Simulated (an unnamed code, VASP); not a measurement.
GaN: VASP beside the unnamed code

```
Ga N
1.0
     3.20650    0.00000    0.00000
    -1.60325    2.77691    0.00000
     0.00000    0.00000   21.32000
Ga N
1 1
Direct
  0.33333 0.66667 0.64163
  0.00000 0.00000 0.64405
```

Alike in both runs: task single point; functional PBE; dispersion D3(BJ); k mesh 12 × 12 × 1; occupations gaussian, width 0.04 eV; no spin polarisation.

|  | VASP | unnamed code |
| --- | --- | --- |
| version | VASP 6.6.1 | unnamed code |
| potentials or method | VASP PAW PBE potentials, release 64 (Ga_d, N), cutoff 520 eV | scalar-relativistic, plane waves, PAW |
| valence electrons in the cell | 18 | 18 |

VASP gave:

```
gap on the k mesh at the Fermi level (eV) : 2.18
least direct gap on the mesh (eV)         : 2.47
rms of the force components (eV/Å)        : 0.104
```

Q: What did the unnamed code give for the same quantities?

A: gap on the k mesh at the Fermi level (eV): 2.18; least direct gap on the mesh (eV): 2.46; rms of the force components (eV/Å): 0.102.

Atom by atom the forces differ by 0.002 eV/Å (rms over components). The unnamed code's warnings: xc potential rough in thin density.

Time and hardware:

|  | VASP | unnamed code |
| --- | --- | --- |
| wall time | not given | 2 s |
| run on | 1 core | 2 threads |
| processor | Intel Xeon Platinum 8375C (Ice Lake) | Intel Xeon 6975P-C (Granite Rapids) |
| launch command | `mpirun -np 1 vasp_std > vasp.out` | `dft run input.yaml --threads 2 --pin off --max-ram 5120MiB --backend cpu --events-out ev --progress --plain --runs-dir out` |

Each run was timed once on a host shared with other jobs, which can slow it. A run may also have computed things that aren't shown. The unnamed code was a development build.
